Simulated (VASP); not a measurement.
# Cr (Im-3m) in VASP: further runs, part 2 of 2

VASP 6.6.1. The steps go on from the part before.

**5. Single point, PBE**

This run uses another cell than the first one, of 11.55 Å³/atom, 1.052 times its volume.

Input file INCAR:

```
  PREC = Accurate
  ENCUT = 500
  EDIFF = 1E-6
  ISMEAR = 0
  SIGMA = 0.1
  LREAL = False
  LASPH = True
  NELM = 120
  ALGO = Normal
  ISIF = 2
  LWAVE = False
  LCHARG = False
  GGA = PE
  NBANDS = 12
  GGA_COMPAT = False
```

Input file KPOINTS:

```
Automatic mesh
0
Gamma
  20 20 20
```

Input file POSCAR:

```
Cr
1.0
   -1.4238877287      1.4238877287      1.4238877287
    1.4238877287     -1.4238877287      1.4238877287
    1.4238877287      1.4238877287     -1.4238877287
Cr
1
Direct
    0.0000000000      0.0000000000      0.0000000000
```

On the command line:

```
$ cat potpaw_PBE.64/Cr_pv/POTCAR > POTCAR
$ mpirun -np 1 vasp_std > vasp.out
```

Run time: 15 s. Hardware: 1 thread of Intel Xeon 6975P-C, shared host; peak memory 0.14 GiB.

It converged, with:

```
Free energy            : -9.5186 eV
Pressure               : -1.3 GPa
Band gap on the k mesh : zero (band 6 reaches 13.42 eV, above the bottom of band 7 at 10.07 eV)
```

Levels at points of the mesh, in eV from the Fermi level:
```csv
k point,band 2,band 3,band 4,band 5,band 6,band 7,band 8,band 9,band 10,band 11
"(0.00, 0.00, 0.00)",-42.74,-42.74,-7.88,-0.93,-0.93,-0.93,1.13,1.13,7.09,22.29
"(0.50, 0.00, 0.00)",-43.03,-42.75,-4.45,-2.48,1.10,1.12,1.46,2.82,7.08,9.91
"(0.50, 0.50, 0.50)",-43.37,-43.37,-4.33,-4.33,2.43,2.43,2.43,7.09,10.59,10.59
```

Caveat: the run has no spin polarisation.

**6. Relaxation of cell and atoms, PBE**

This run uses another cell than the first one, of 11.56 Å³/atom, 1.053 times its volume.

Input file INCAR:

```
SYSTEM = Cr
ALGO = Normal ; EDIFF = 1E-7
EDIFFG = -0.002 ; ENCUT = 500
GGA = PE ; GGA_COMPAT = .False.
IBRION = 2 ; ISIF = 3
ISMEAR = 0 ; LASPH = .True.
LCHARG = .False. ; LREAL = .False.
LWAVE = .False. ; NELM = 120
NELMIN = 4 ; NSW = 100
PREC = Accurate ; SIGMA = 0.1
```

Input file KPOINTS:

```
k-points
0
Gamma
  20 20 20
  0 0 0
```

Input file POSCAR:

```
Cr
1.0
   -1.4244740815      1.4244740815      1.4244740815
    1.4244740815     -1.4244740815      1.4244740815
    1.4244740815      1.4244740815     -1.4244740815
Cr
1
Direct
    0.0000000000      0.0000000000      0.0000000000
```

Potentials or basis: VASP PAW PBE potentials, release 64 (Cr_pv).

On the command line:

```
$ cat potpaw_PBE.64/Cr_pv/POTCAR > POTCAR
$ mpirun -np 1 vasp_std > vasp.out
```

OUTCAR:

```text
SYSTEM = Cr
   EDIFF = 1E-7
   EDIFFG = -0.002
   ENCUT = 500
   GGA = PE
   IBRION = 2
   ISIF = 3
   ISMEAR = 0
   LASPH = .True.
   LREAL = .False.
   NELM = 120
   NELMIN = 4
   NSW = 100
   PREC = Accurate

 ion  position               nearest neighbor table
   1  0.000  0.000  0.000-

  LATTYP: Found a body centered cubic cell.
 ALAT       =     2.8489481630

  Lattice vectors:

 A1 = (  -1.4244740815,   1.4244740815,   1.4244740815)
 A2 = (   1.4244740815,  -1.4244740815,   1.4244740815)
 A3 = (   1.4244740815,   1.4244740815,  -1.4244740815)

Analysis of symmetry for initial positions (statically):
=====================================================================
 Subroutine PRICEL returns:
 Original cell was already a primitive cell.

 Routine SETGRP: Setting up the symmetry group for a
 body centered cubic supercell.

 Subroutine GETGRP returns: Found 48 space group operations
 (whereof 48 operations were pure point group operations)
 out of a pool of 48 trial point group operations.

The static configuration has the point symmetry O_h .

Analysis of symmetry for dynamics (positions and initial velocities):
=====================================================================
 Subroutine PRICEL returns:
 Original cell was already a primitive cell.

 Routine SETGRP: Setting up the symmetry group for a
 body centered cubic supercell.

 Subroutine GETGRP returns: Found 48 space group operations
 (whereof 48 operations were pure point group operations)
 out of a pool of 48 trial point group operations.

The dynamic configuration has the point symmetry O_h .

 Subroutine INISYM returns: Found 48 space group operations
 (whereof 48 operations are pure point group operations),
 and found     1 'primitive' translations

----------------------------------------------------------------------------------------

                                     Primitive cell

  volume of cell :      11.5618

  direct lattice vectors                    reciprocal lattice vectors
    -1.424474082  1.424474082  1.424474082     0.000000000  0.351006737  0.351006737
     1.424474082 -1.424474082  1.424474082     0.351006737  0.000000000  0.351006737
     1.424474082  1.424474082 -1.424474082     0.351006737  0.351006737  0.000000000

  length of vectors
     2.467261483  2.467261483  2.467261483     0.496398489  0.496398489  0.496398489

  position of ions in fractional coordinates (direct lattice)
     0.000000000  0.000000000  0.000000000

  ion indices of the primitive-cell ions
   primitive index   ion index
                 1           1

----------------------------------------------------------------------------------------

 KPOINTS: k-points

Automatic generation of k-mesh.
 Grid dimensions read from file:
 generate k-points for:   20   20   20

 Generating k-lattice:
[... 45 lines left out ...]
   number of dos      NEDOS =    301   number of ions     NIONS =      1
   total plane-waves  NPLWV =   5832
   dimension x,y,z NGX =    18 NGY =   18 NGZ =   18
   dimension x,y,z NGXF=    36 NGYF=   36 NGZF=   36
   ions per type =               1
   NGX,Y,Z   is equivalent  to a cutoff of  12.13, 12.13, 12.13 a.u.
   NGXF,Y,Z  is equivalent  to a cutoff of  24.26, 24.26, 24.26 a.u.
 SYSTEM =  Cr
   PREC   = accura    normal or accurate (medium, high low for compatibility)
   ISTART =      0    job   : 0-new  1-cont  2-samecut
   ICHARG =      2    charge: 1-file 2-atom 10-const
   ISPIN  =      1    spin polarized calculation?
   LNONCOLLINEAR =      F non collinear calculations
   LSORBIT =      F    spin-orbit coupling
   LASPH  =      T    aspherical Exc in radial PAW
   ENCUT  =  500.0 eV  36.75 Ry    6.06 a.u.   4.50  4.50  4.50*2*pi/ulx,y,z
   NELM   =    120;   NELMIN=  4; NELMDL= -5     # of ELM steps
   EDIFF  = 0.1E-06   stopping-criterion for ELM
   LREAL  =      F    real-space projection
   EDIFFG = -.2E-02   stopping-criterion for IOM
   NSW    =    100    number of steps for IOM
   IBRION =      2    ionic relax: 0-MD 1-quasi-New 2-CG
   NFREE  =      1    steps in history (QN), initial steepest desc. (CG)
   ISIF   =      3    stress and relaxation
   ISYM   =      2    0-nonsym 1-usesym 2-fastsym
   POTIM  = 0.5000    time-step for ionic-motion
   TEBEG  =    0.0;   TEEND  =   0.0 temperature during run
   PSTRESS=    0.0 pullay stress
   NELECT =      12.0000    total number of electrons
   NUPDOWN=      -1.0000    fix difference up-down
   EMIN   =  10.00;   EMAX   =-10.00  energy-range for DOS
   EFERMI =   0.00;   METHOD = LEGACY
   ISMEAR =     0;   SIGMA  =   0.10  broadening in eV -4-tet -1-fermi 0-gaus
   EFERMI_NEDOS =   21; number of points for ismear=-14 and -15
   IALGO  =     38    algorithm
   IMIX   =      4    mixing-type and parameters
     AMIX     =   0.40;   BMIX     =  1.00
     AMIX_MAG =   1.60;   BMIX_MAG =  1.00
  volume/ion in A,a.u.               =      11.56        78.02
  Fermi-wavevector in a.u.,A,eV,Ry     =   1.657527  3.132272 37.380603  2.747397
  Thomas-Fermi vector in A             =   2.745265
   LORBIT       =      0    0 simple, 1 ext, 2 COOP (PROOUT), +10 PAW based schemes
   GGA     = PE    functional components
   LHFCALC =     F    Hartree Fock is set to
   AEXX    =    0.0000 exact exchange contribution
   IVDW    =     0    specifies the selected vdW correction
   LEPSILON=     F    determine dielectric tensor
   LRPA    =     F    only Hartree local field effects (RPA)
 conjugate gradient relaxation of ions
 non-spin polarized calculation
 Gauss-broadening in eV      SIGMA  =   0.10
  energy-cutoff  :      500.00
  volume of cell :       11.56
 maximum number of plane-waves:       321
 NGX is ok and might be reduce to    18
   NGX =  9   NGY =  9   NGZ =  9

--------------------------------------- Ionic step        1  -------------------------------------------

 number of electron      11.9999993 magnetization

 Free energy of the ion-electron system (eV)
  ---------------------------------------------------
  ext. energy  EPLUGINS =         0.00000000
  ---------------------------------------------------
  free energy    TOTEN  =        -9.51849937 eV

  energy without entropy =       -9.51505267  energy(sigma->0) =       -9.51677602

------------------------ aborting loop because EDIFF is reached ----------------------------------------

  FORCE on cell =-STRESS in cart. coord.  units (eV):
  Direction    XX          YY          ZZ          XY          YZ          ZX
  --------------------------------------------------------------------------------------
  -------------------------------------------------------------------------------------
  Total       -0.0701839     -0.0701839     -0.0701839     -0.0000000      0.0000000     -0.0000000
  in kB       -9.7257802     -9.7257802     -9.7257802     -0.0000000      0.0000000     -0.0000000
  external PRESSURE =      -9.7257802 kB  Pullay stress =       0.0000000 kB
[... 57 lines left out ...]
--------------------------------------- Ionic step        3  -------------------------------------------

 number of electron      11.9999996 magnetization

 Free energy of the ion-electron system (eV)
  ---------------------------------------------------
  ext. energy  EPLUGINS =         0.00000000
  ---------------------------------------------------
  free energy    TOTEN  =        -9.51862803 eV

  energy without entropy =       -9.51520056  energy(sigma->0) =       -9.51691429

 E-fermi :  11.0302     XC(G=0): -13.6896

 val. band max:       11.0258914223   @ k =   0.4500   0.1000   0.0000
 cond. band min:      11.0390970201   @ k =  -0.1500   0.2000   0.1000
 fundamental gap:      0.0132055978
 Fermi energy:        11.0301546997

 k-point     1 :       0.0000    0.0000    0.0000
  band No.  band energies     occupation
      1     -31.7107      2.00000
      2     -31.7107      2.00000
      3     -31.7107      2.00000
      4       3.1448      2.00000
      5      10.0974      2.00000
      6      10.0974      2.00000
      7      10.0974      2.00000
      8      12.1583      0.00000
      9      12.1583      0.00000
     10      18.1221      0.00000
[... 287 lines left out ...]
 k-point    24 :       0.2500    0.1000    0.0000
  band No.  band energies     occupation
      1     -32.3340      2.00000
      2     -31.9116      2.00000
      3     -31.7457      2.00000
      4       6.3385      2.00000
      5       9.0452      2.00000
      6       9.5689      2.00000
      7      11.7810      0.00000
      8      12.4380      0.00000
      9      12.7754      0.00000
     10      18.1210      0.00000

 [... further k-points ...]

------------------------ aborting loop because EDIFF is reached ----------------------------------------

  FORCE on cell =-STRESS in cart. coord.  units (eV):
  Direction    XX          YY          ZZ          XY          YZ          ZX
  --------------------------------------------------------------------------------------
  -------------------------------------------------------------------------------------
  Total        0.0004415      0.0004415      0.0004415      0.0000000      0.0000000      0.0000000
  in kB        0.0614057      0.0614057      0.0614057      0.0000000      0.0000000      0.0000000
  external PRESSURE =       0.0614057 kB  Pullay stress =       0.0000000 kB
[... 16 lines left out ...]
  FREE ENERGIE OF THE ION-ELECTRON SYSTEM (eV)
  ---------------------------------------------------
  free  energy   TOTEN  =        -9.5186280304 eV

  energy  without entropy=       -9.5152005594  energy(sigma->0) =       -9.51691429

 reached required accuracy - stopping structural energy minimisation
```

OSZICAR:

```text
N       E                     dE             d eps       ncg     rms          rms(c)
DAV:   1     0.711833980745E+02    0.71183E+02   -0.72993E+03  5128   0.139E+03
DAV:   2    -0.994092780577E+01   -0.81124E+02   -0.78920E+02  5174   0.318E+02
DAV:   3    -0.111861805078E+02   -0.12453E+01   -0.12245E+01  5604   0.475E+01
[... 23 lines left out ...]
DAV:   3    -0.951868818447E+01    0.18614E-03   -0.40125E-04  5360   0.330E-01    0.715E-02
DAV:   4    -0.951862723094E+01    0.60954E-04   -0.87135E-05  5194   0.136E-01    0.104E-02
DAV:   5    -0.951862737853E+01   -0.14759E-06   -0.15964E-06  5386   0.210E-02    0.387E-03
DAV:   6    -0.951862806806E+01   -0.68953E-06   -0.73215E-08  3092   0.349E-03    0.291E-04
DAV:   7    -0.951862803043E+01    0.37634E-07   -0.46045E-09  2560   0.957E-04
   3 F= -.95186280E+01 E0= -.95169143E+01  d E =-.128663E-03
```

Wall time 36 s (1 thread of Intel Xeon 6975P-C, shared host); peak memory 0.15 GiB.

Results:

```yaml
Free_energy: -9.5186 eV
Relaxed_volume: 11.52 Å³/atom
Relaxed_cell: a = 2.464 Å, b = 2.464 Å, c = 2.464 Å, α = 109.47°, β = 109.47°, γ = 109.47°
Space_group_after_relaxing_to_0.05_Å: Im-3m (No. 229)
Energy_gained_by_relaxing: 0.1 meV/atom
Ionic_steps: 3
Pressure_after_relaxing: 0.0 GPa
Band_gap_on_the_k_mesh: zero (band 6 reaches 13.46 eV, above the bottom of band 7 at 10.10 eV)
```

The path:
```tsv
step	energy change (eV)	largest force (eV/Å)	pressure (GPa)	volume (Å³)
1	0.0000	0.0000	-0.97	11.56
2	0.0003	0.0000	1.73	11.44
3	-0.0001	0.0000	0.01	11.52
```

Final structure:
```xyz
1
Lattice="-1.4227 1.4227 1.4227 1.4227 -1.4227 1.4227 1.4227 1.4227 -1.4227" Properties=species:S:1:pos:R:3 pbc="T T T"
Cr    0.0000    0.0000    0.0000
```

Caveat: the run has no spin polarisation. Spin polarisation is off, so any magnetic state and its effect on volume and gap are missing.

**7. Overview**

| task | cell | k mesh | gap on the mesh (eV) | pressure (GPa) | relaxed volume (Å³/atom) |
| --- | --- | --- | --- | --- | --- |
| single point | a = 2.425 Å, angles 109.5°, 1 atom | 8 × 8 × 8 | none | 14.9 | - |
| single point | a = 2.467 Å, angles 109.5°, 1 atom | 10 × 10 × 10 | none | -0.5 | - |
| relaxation of cell and atoms | relaxed from a = 2.425 Å, angles 109.5°, 1 atom | 10 × 10 × 10 | none | -0.4 | 11.55 |
| single point | a = 2.466 Å, angles 109.5°, 1 atom | 20 × 20 × 20 | none | -1.3 | - |
| relaxation of cell and atoms | relaxed from a = 2.467 Å, angles 109.5°, 1 atom | 20 × 20 × 20 | none | 0.0 | 11.52 |

Alike in all rows: level PBE; potentials or basis VASP PAW PBE potentials, release 64 (Cr_pv); no spin polarisation; cutoff (eV) 500; smearing gaussian 0.1 eV.

Caveats: some runs use coarse meshes; the run has no spin polarisation.

Total energies depend on the potentials used, so only differences within one code and one set of settings carry meaning.
